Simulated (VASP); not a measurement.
Here is a VASP 6.6.1 calculation.

INCAR

```
  PREC = Accurate
  ENCUT = 600
  EDIFF = 1E-6
  ISMEAR = 0
  SIGMA = 0.05
  LREAL = False
  LASPH = True
  NELM = 120
  ALGO = Normal
  ISIF = 2
  LWAVE = False
  LCHARG = False
  NBANDS = 15
  GGA_COMPAT = False
```

Contents of KPOINTS:

```
Automatic mesh
0
Gamma
  6 6 6
```

File POSCAR:

```
CSO
1.0
    3.1292895743      1.8066961781      1.9729315887
   -3.1292895743      1.8066961781      1.9729315887
    0.0000000000     -3.6133923562      1.9729315888
C S O
1 1 1
Direct
    0.7977030000      0.7977030000      0.7977030000
    0.5410040000      0.5410040000      0.5410040000
    0.9914930000      0.9914930000      0.9914930000
```

Potentials or basis: VASP PAW LDA potentials, release 64 (C, S, O).

Command:

```sh
$ cat potpaw_LDA.64/C/POTCAR potpaw_LDA.64/S/POTCAR potpaw_LDA.64/O/POTCAR > POTCAR
$ mpirun -np 1 vasp_std > vasp.out
```

Question: Estimate the largest force.

Answer: 2.570 eV/Å.

Question: Predict the band gap on the k mesh.

Answer: 4.90 eV (least direct gap 5.11 eV).

Question: Predict the pressure.

Answer: 3.2 GPa.

Stress tensor (GPa, compression positive):
```
-1.11  0.00  0.00
 0.00 -1.11  0.00
 0.00  0.00 11.79
```

Caveat: the cell differs from its parent crystal (strain -0.050 along x and y, -0.025 along z); the stress differs along the axes, from -1 to 12 GPa; forces of over 1 eV/Å act on the atoms, so gaps and moduli don't describe the material at rest. A k mesh can miss the band edges.

Time and hardware: the LDA single point behind this (3 atoms in its input) took 18 s (wall time) on one MPI rank of Intel Xeon 8481C. The host was shared with other jobs.
